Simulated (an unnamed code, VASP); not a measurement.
**BeZn2O3 in VASP and in the unnamed code**

```
CELL_PARAMETERS angstrom
2.34392 1.35326 3.74532
-2.34392 1.35326 3.74532
0.00000 -2.70652 3.74532
ATOMIC_POSITIONS crystal
Be 0.00000 0.00000 0.00000
Zn 0.61888 0.61888 0.61888
Zn 0.38112 0.38112 0.38112
O 0.00000 0.50000 0.00000
O 0.50000 0.00000 0.00000
O 0.00000 0.00000 0.50000
```

Change from the starting cell: species swapped into the La2MgAl3 type (R-3m, No. 166).

Alike in both runs: task relaxation of cell and atoms; functional PBE; k mesh 3 × 3 × 3; occupations gaussian, width 0.15 eV; no spin polarisation.

|  | VASP | unnamed code |
| --- | --- | --- |
| version | VASP 6.6.1 | unnamed code |
| potentials or method | VASP PAW PBE potentials, release 64 (Be, Zn, O), cutoff 600 eV | scalar-relativistic, plane waves, PAW |
| valence electrons in the cell | 44 | 44 |

VASP gave:

| Property | Result |
| --- | --- |
| gap on the k mesh at the Fermi level, each at its own relaxed structure (eV) | none |
| relaxed volume (Å³/atom) | 10.00 |
| relaxed cell length with the largest relative difference (Å) | 3.932 |

Task: Estimate the unnamed code's values.

Result: gap on the k mesh at the Fermi level, each at its own relaxed structure (eV): none; relaxed volume (Å³/atom): 9.95; relaxed cell length with the largest relative difference (Å): 3.925.

A gap of «none» marks a metal or a gap that the smearing closes.

The k mesh is coarse, so the values compare programs but aren't converged. Noted on VASP's run: the volume moved by over 15 %.

Time and hardware:

- unnamed code: 20 s of wall time on 1 thread of an Arm Neoverse V2, started by `dft run input.yaml --threads 1 --pin off --max-ram 2560MiB --backend cpu --events-out ev --progress --plain --runs-dir out`.

Each run was timed once on a shared host, so it is rough. The unnamed code's time covers its whole relaxation, of 16 steps. The unnamed code was a development build. These times show the scale of the cost.
